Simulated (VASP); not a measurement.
# Pb (C2/m) in VASP: single point with PBE

Aim: the single point of Pb with PBE.

Program: VASP 6.6.1. These are calculated values, not measurements. Logs are shortened: lines on timing, memory, paths and dates and some standing lists are left out, and cuts for length are marked.

## (1) The cell of the first run

Symmetry: C2/m, No. 12, monoclinic system. The conventional cell has a = 6.296 Å, b = 3.475 Å, c = 3.475 Å, α = 90.00°, β = 122.69°, γ = 90.00°. Within 4.6 Å of Pb (site symmetry 2/m) lie 12 Pb at 3.47 to 3.63 Å.

## (2) Single point, PBE

Contents of INCAR:

```
SYSTEM = Pb
PREC = Accurate ; ENCUT = 520
EDIFF = 1E-6 ; ISMEAR = 0
SIGMA = 0.1 ; LREAL = .FALSE.
LASPH = .TRUE. ; NELM = 80
ALGO = Fast ; ISIF = 2
LWAVE = .FALSE. ; LCHARG = .TRUE.
GGA = PE ; LELF = .TRUE.
LVHAR = .TRUE. ; NBANDS = 21
```

Contents of KPOINTS:

```
Automatic mesh
0
G
  12 12 6
  0 0 0
```

Contents of POSCAR:

```
Pb
1.0
    3.1222173334     -1.7376461680     -0.4011268349
    3.1222173334      1.7376461680     -0.4011268349
   -2.9783031928      0.0000000000      6.2801799375
Pb
2
Direct
   -0.0000138783     -0.0000138783      0.2499432073
    1.0000138783      1.0000138783      0.7500567927
```

Potentials or basis: VASP PAW PBE potentials, release 64 (Pb_d).

The run is started by

```
> cat potpaw_PBE.64/Pb_d/POTCAR > POTCAR
> mpirun -np 1 vasp_std > vasp.out
```

OUTCAR:

```text
SYSTEM = Pb
   PREC = Accurate
   ENCUT = 520
   EDIFF = 1E-6
   ISMEAR = 0
   LREAL = .FALSE.
   LASPH = .TRUE.
   NELM = 80
   ISIF = 2
   GGA = PE

 ion  position               nearest neighbor table
   1  1.000  1.000  0.250-   2 3.47   2 3.48   2 3.63   2 3.63   2 3.63   2 3.63
   2  0.000  0.000  0.750-   1 3.47   1 3.48   1 3.63   1 3.63   1 3.63   1 3.63

  Warning from LATTYP: Got some problem with cell dimensions!
  Tried to take original basis but could not verify dimensions!
  LATTYP: Found a base centered monoclinic cell.
 ALAT       =     6.2957585134
 B/A-ratio  =     0.5520053427
 C/A-ratio  =     1.0130182581
 COS(beta)  =    -0.3984914636

  Lattice vectors:

 A1 = (  -3.1222173334,   1.7376461680,   0.4011268349)
 A2 = (  -3.1222173334,  -1.7376461680,   0.4011268349)
 A3 = (   3.2661314740,   0.0000000000,   5.4779262677)

Analysis of symmetry for initial positions (statically):
=====================================================================
 Subroutine PRICEL returns:
 Original cell was already a primitive cell.

 Routine SETGRP: Setting up the symmetry group for a
 base centered monoclinic supercell.

 Subroutine GETGRP returns: Found  4 space group operations
 (whereof  4 operations were pure point group operations)
 out of a pool of  4 trial point group operations.

The static configuration has the point symmetry C_2h.

Analysis of symmetry for dynamics (positions and initial velocities):
=====================================================================
 Subroutine PRICEL returns:
 Original cell was already a primitive cell.

 Routine SETGRP: Setting up the symmetry group for a
 base centered monoclinic supercell.

 Subroutine GETGRP returns: Found  4 space group operations
 (whereof  4 operations were pure point group operations)
 out of a pool of  4 trial point group operations.

The dynamic configuration has the point symmetry C_2h.

 Subroutine INISYM returns: Found  4 space group operations
 (whereof  4 operations are pure point group operations),
 and found     1 'primitive' translations

----------------------------------------------------------------------------------------

                                     Primitive cell

  volume of cell :      63.9920

  direct lattice vectors                    reciprocal lattice vectors
     3.122217333 -1.737646168 -0.401126835     0.170532785 -0.287745577  0.080873214
     3.122217333  1.737646168 -0.401126835     0.170532785  0.287745577  0.080873214
    -2.978303193  0.000000000  6.280179937     0.021784496  0.000000000  0.169562153

  length of vectors
     3.595630406  3.595630406  6.950607884     0.344121236  0.344121236  0.170955807

  position of ions in fractional coordinates (direct lattice)
     0.999986122  0.999986122  0.249943207
     0.000013878  0.000013878  0.750056793

  ion indices of the primitive-cell ions
   primitive index   ion index
                 1           1
                 2           2

----------------------------------------------------------------------------------------

 KPOINTS: Automatic mesh

Automatic generation of k-mesh.
 Grid dimensions read from file:
 generate k-points for:   12   12    6

 Generating k-lattice:

  Cartesian coordinates                     Fractional coordinates (reciprocal lattice)
     0.014211065 -0.023978798  0.006739435     0.083333333  0.000000000  0.000000000
     0.014211065  0.023978798  0.006739435     0.000000000  0.083333333  0.000000000
     0.003630749  0.000000000  0.028260359     0.000000000  0.000000000  0.166666667

  Length of vectors
     0.028676770  0.028676770  0.028492635

  Shift w.r.t. Gamma in fractional coordinates (k-lattice)
     0.000000000  0.000000000  0.000000000

 Subroutine IBZKPT returns following result:
 ===========================================

 Found    242 irreducible k-points:

 Following reciprocal coordinates:
            Coordinates               Weight
  0.000000  0.000000  0.000000      1.000000
  0.083333  0.000000 -0.000000      4.000000
  0.166667  0.000000 -0.000000      4.000000
  0.250000  0.000000 -0.000000      4.000000
  0.333333  0.000000 -0.000000      4.000000
  0.416667 -0.000000  0.000000      4.000000
[... 16 lines left out ...]
  0.500000  0.166667 -0.000000      4.000000
 -0.416667  0.166667  0.000000      4.000000
 [... further k-points ...]
   k-points           NKPTS =    242   k-points in BZ     NKDIM =    242   number of bands    NBANDS=     21
   number of dos      NEDOS =    301   number of ions     NIONS =      2
   total plane-waves  NPLWV =  42336
   dimension x,y,z NGX =    28 NGY =   28 NGZ =   54
   dimension x,y,z NGXF=    56 NGYF=   56 NGZF=  108
   ions per type =               2
   NGX,Y,Z   is equivalent  to a cutoff of  12.95, 12.95, 12.92 a.u.
   NGXF,Y,Z  is equivalent  to a cutoff of  25.89, 25.89, 25.83 a.u.
 SYSTEM =  Pb
   PREC   = accura    normal or accurate (medium, high low for compatibility)
   ISTART =      0    job   : 0-new  1-cont  2-samecut
   ICHARG =      2    charge: 1-file 2-atom 10-const
   ISPIN  =      1    spin polarized calculation?
   LNONCOLLINEAR =      F non collinear calculations
   LSORBIT =      F    spin-orbit coupling
   LASPH  =      T    aspherical Exc in radial PAW
   ENCUT  =  520.0 eV  38.22 Ry    6.18 a.u.   6.69  6.69 12.92*2*pi/ulx,y,z
   NELM   =     80;   NELMIN=  2; NELMDL= -5     # of ELM steps
   EDIFF  = 0.1E-05   stopping-criterion for ELM
   LREAL  =      F    real-space projection
   EDIFFG = 0.1E-04   stopping-criterion for IOM
   NSW    =      0    number of steps for IOM
   IBRION =     -1    ionic relax: 0-MD 1-quasi-New 2-CG
   NFREE  =      0    steps in history (QN), initial steepest desc. (CG)
   ISIF   =      2    stress and relaxation
   ISYM   =      2    0-nonsym 1-usesym 2-fastsym
   POTIM  = 0.5000    time-step for ionic-motion
   TEBEG  =    0.0;   TEEND  =   0.0 temperature during run
   PSTRESS=    0.0 pullay stress
   NELECT =      28.0000    total number of electrons
   NUPDOWN=      -1.0000    fix difference up-down
   EMIN   =  10.00;   EMAX   =-10.00  energy-range for DOS
   EFERMI =   0.00;   METHOD = LEGACY
   ISMEAR =     0;   SIGMA  =   0.10  broadening in eV -4-tet -1-fermi 0-gaus
   EFERMI_NEDOS =   21; number of points for ismear=-14 and -15
   IALGO  =     68    algorithm
   IMIX   =      4    mixing-type and parameters
     AMIX     =   0.40;   BMIX     =  1.00
     AMIX_MAG =   1.60;   BMIX_MAG =  1.00
  volume/ion in A,a.u.               =      32.00       215.92
  Fermi-wavevector in a.u.,A,eV,Ry     =   1.242851  2.348647 21.016621  1.544678
  Thomas-Fermi vector in A             =   2.377187
   LORBIT       =      0    0 simple, 1 ext, 2 COOP (PROOUT), +10 PAW based schemes
   GGA     = PE    functional components
   LHFCALC =     F    Hartree Fock is set to
   AEXX    =    0.0000 exact exchange contribution
   IVDW    =     0    specifies the selected vdW correction
   LEPSILON=     F    determine dielectric tensor
   LRPA    =     F    only Hartree local field effects (RPA)
 non-spin polarized calculation
 RMM-DIIS sequential band-by-band and
 Gauss-broadening in eV      SIGMA  =   0.10
  energy-cutoff  :      520.00
  volume of cell :       63.99
 maximum number of plane-waves:      1751
   NGX = 13   NGY = 13   NGZ = 25

 number of electron      28.0000006 magnetization

 Free energy of the ion-electron system (eV)
  ---------------------------------------------------
  ext. energy  EPLUGINS =         0.00000000
  ---------------------------------------------------
  free energy    TOTEN  =        -7.11574764 eV

  energy without entropy =       -7.10907953  energy(sigma->0) =       -7.11241359

 E-fermi :   6.7488     XC(G=0):  -9.9292

 val. band max:        6.7314055234   @ k =  -0.4167   0.1667   0.1667
 cond. band min:       6.7552614182   @ k =  -0.0833  -0.3333   0.1667
 fundamental gap:      0.0238558948
 Fermi energy:         6.7488366590

 k-point     1 :       0.0000    0.0000    0.0000
  band No.  band energies     occupation
      1     -10.4053      2.00000
      2     -10.3663      2.00000
      3     -10.3646      2.00000
      4     -10.3167      2.00000
      5     -10.3165      2.00000
      6     -10.3104      2.00000
[... 13 lines left out ...]
     20      16.1011      0.00000
     21      16.4893      0.00000

 k-point     2 :       0.0833    0.0000   -0.0000
  band No.  band energies     occupation
      1     -10.3966      2.00000
      2     -10.3611      2.00000
      3     -10.3476      2.00000
      4     -10.3167      2.00000
      5     -10.3097      2.00000
      6     -10.3085      2.00000
[... 13 lines left out ...]
     20      16.1335      0.00000
     21      16.3457      0.00000

 k-point     3 :       0.1667    0.0000   -0.0000
  band No.  band energies     occupation
      1     -10.3790      2.00000
      2     -10.3673      2.00000
      3     -10.3209      2.00000
      4     -10.3082      2.00000
      5     -10.2911      2.00000
      6     -10.2882      2.00000
[... 13 lines left out ...]
     20      15.7202      0.00000
     21      17.8392      0.00000

 k-point     4 :       0.2500    0.0000   -0.0000
  band No.  band energies     occupation
      1     -10.3931      2.00000
      2     -10.3679      2.00000
      3     -10.3332      2.00000
      4     -10.3127      2.00000
      5     -10.2830      2.00000
      6     -10.2291      2.00000
[... 13 lines left out ...]
     20      15.4501      0.00000
     21      17.1467      0.00000

 k-point     5 :       0.3333    0.0000   -0.0000
  band No.  band energies     occupation
      1     -10.4259      2.00000
      2     -10.3659      2.00000
      3     -10.3593      2.00000
      4     -10.3487      2.00000
      5     -10.2906      2.00000
      6     -10.1703      2.00000
[... 13 lines left out ...]
     20      15.2415      0.00000
     21      15.3213      0.00000
[... 382 lines left out ...]
     20      15.6208      0.00000
     21      16.7057      0.00000

 k-point    22 :       0.4167    0.1667    0.0000
  band No.  band energies     occupation
      1     -10.4064      2.00000
      2     -10.3990      2.00000
      3     -10.3441      2.00000
      4     -10.3185      2.00000
      5     -10.2454      2.00000
      6     -10.2124      2.00000
[... 13 lines left out ...]
     20      14.4440      0.00000
     21      15.8847      0.00000

 k-point    23 :       0.5000    0.1667   -0.0000
  band No.  band energies     occupation
      1     -10.4206      2.00000
      2     -10.3952      2.00000
      3     -10.3621      2.00000
      4     -10.3162      2.00000
      5     -10.2575      2.00000
      6     -10.1752      2.00000
[... 13 lines left out ...]
     20      14.5718      0.00000
     21      15.4671      0.00000

 k-point    24 :      -0.4167    0.1667    0.0000
  band No.  band energies     occupation
      1     -10.4144      2.00000
      2     -10.3840      2.00000
      3     -10.3721      2.00000
      4     -10.3192      2.00000
      5     -10.2654      2.00000
      6     -10.1777      2.00000
[... 13 lines left out ...]
     20      14.9148      0.00000
     21      15.2957      0.00000

 [... further k-points ...]
[... 5 lines left out ...]
  --------------------------------------------------------------------------------------
  -------------------------------------------------------------------------------------
  Total       -0.0150935     -0.0219835     -0.0169530      0.0000000      0.0000000     -0.0029990
  in kB       -0.3778973     -0.5504038     -0.4244549      0.0000000      0.0000000     -0.0750875
  external PRESSURE =      -0.4509187 kB  Pullay stress =       0.0000000 kB

 VOLUME and BASIS-vectors are now :
 -----------------------------------------------------------------------------
  energy-cutoff  :      520.00
  volume of cell :       63.99
      direct lattice vectors                 reciprocal lattice vectors
     3.122217333 -1.737646168 -0.401126835     0.170532785 -0.287745577  0.080873214
     3.122217333  1.737646168 -0.401126835     0.170532785  0.287745577  0.080873214
    -2.978303193  0.000000000  6.280179937     0.021784496  0.000000000  0.169562153

 POSITION                                       TOTAL-FORCE (eV/Angst)
 -----------------------------------------------------------------------------------
      5.49994      0.00000      0.76745        -0.000200      0.000000      0.000992
     -2.23381      0.00000      4.71048         0.000200      0.000000     -0.000992
 -----------------------------------------------------------------------------------
    total drift:                               -0.000000     -0.000000     -0.000000

  FREE ENERGIE OF THE ION-ELECTRON SYSTEM (eV)
  ---------------------------------------------------
  free  energy   TOTEN  =        -7.1157476408 eV

  energy  without entropy=       -7.1090795310  energy(sigma->0) =       -7.11241359
```

It took 2.7 min on 1 thread of Intel Xeon 6975P-C (Granite Rapids), shared host; peak memory 0.38 GiB.

What came out:

| Item | Value |
| --- | --- |
| Free energy | -7.1157 eV |
| Pressure | 0.0 GPa |
| Band gap on the k mesh | zero (bands 14 and 15 overlap by 6.60 eV) |

Caveat: spin-orbit coupling is left out, which moves the levels of the heavy elements.

The gap in the log of VASP goes by the Fermi energy; the results here count the filled bands.